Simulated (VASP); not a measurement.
Input of a VASP 6.6.1 run:

INCAR

```
ALGO = Normal
EDIFF = 1E-6
ENCUT = 520
GGA = PE
GGA_COMPAT = F
ISIF = 2
ISMEAR = 0
LASPH = T
LCHARG = F
LREAL = F
LWAVE = F
NBANDS = 50
NELECT = 72.0
NELM = 120
PREC = Accurate
SIGMA = 0.05
```

Contents of KPOINTS:

```
k-points
0
Gamma
  2 2 2
```

File POSCAR:

```
Si16F
1.0
    0.0000000000      5.4300000000      5.4300000000
    5.4300000000      0.0000000000      5.4300000000
    5.4300000000      5.4300000000      0.0000000000
Si F
16 1
Direct
    0.0083407820     -0.0026695407     -0.0025833403
    0.1348385398      0.1223006314      0.1223817220
    0.0102171235     -0.0004092633      0.4953384652
    0.1347983442      0.1223141258      0.6209818260
    0.0102179460      0.4952579170     -0.0003275282
    0.1348106208      0.6208972536      0.1223907935
    0.0102146276      0.4952594535      0.4953379503
    0.1363947418      0.6213096182      0.6213927430
    0.5110873568     -0.0033752452     -0.0032838640
    0.6345227452      0.1219655313      0.1220955427
    0.5110277401     -0.0034316146      0.4962686299
    0.6373163569      0.1222450429      0.6205006813
    0.5110437984      0.4961334333     -0.0033263871
    0.6373147775      0.6204107143      0.1223252793
    0.5148325186      0.4951642915      0.4952463678
    0.6373200016      0.6203674519      0.6204687109
    0.3855212792      0.8715962993      0.8716500077
```

Potentials or basis: VASP PAW PBE potentials, release 64 (Si, F).

Launch:

```console
$ cat potpaw_PBE.64/Si/POTCAR potpaw_PBE.64/F/POTCAR > POTCAR
$ mpirun -np 1 vasp_std > vasp.out
```

(1) Predict the largest force.

Results:

(1) 0.025 eV/Å.

Caveat: the k points lie up to 0.50 Å⁻¹ apart; the cell carries a net charge on a neutralising background, which shifts energy and pressure.

Cost: the PBE single point behind this (17 atoms in its input) took 3 min of wall time on one MPI rank of Intel Xeon 8481C. The host was shared with other jobs, which can slow a run.
